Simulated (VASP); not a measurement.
# SnTe: single point with HSE06

Crystal: SnTe.

```
Te Sn
1.0
     0.00000    3.12970    3.12970
     3.12970    0.00000    3.12970
     3.12970    3.12970    0.00000
Te Sn
1 1
Direct
  0.50000 0.50000 0.50000
  0.00000 0.00000 0.00000
```

```yaml
Program: VASP 6.6.1
Task: single point
Functional: HSE06
Potentials_or_basis: VASP PAW PBE potentials, release 64 (Te, Sn_d)
Cutoff: 520 eV
k_mesh: 4 × 4 × 4
Occupations: fermi-dirac, width 0.05 eV
Spin: no spin polarisation
Dipole_correction: no
Grid_for_exact_exchange_PRECFOCK: Normal
Further_INCAR_settings: ALGO = Normal; EDIFF = 1e-07; NBANDS = 17
Share_of_exact_exchange: 0.25
Screening_parameter: 0.2079 1/Å
```

The pressure is 1.4 GPa and the band gap on the k mesh is 0.10 eV.

Levels at points of the mesh, in eV from the valence-band top:
```
           k point  band 8  band 9  band 10  band 11  band 12  band 13
(0.00, 0.00, 0.00)   -2.71   -2.71    -2.71     3.83     3.83     3.83
(0.50, 0.00, 0.00)   -2.35   -2.35     0.00     0.10     0.41     0.41
(0.50, 0.50, 0.00)   -6.63   -4.52    -4.52     2.22     5.60     5.60
```

Wall time 19 min on 1 thread of Intel(R) Xeon(R) Platinum 8488C (Sapphire Rapids), with other jobs on the host, peak memory 0.31 GiB.

Caveat: the k points lie up to 0.43 Å⁻¹ apart; the PAW data sets were made with another functional, which shifts forces and pressure a little; spin-orbit coupling is left out, which moves the levels of the heavy elements. A k mesh can miss the band edges.
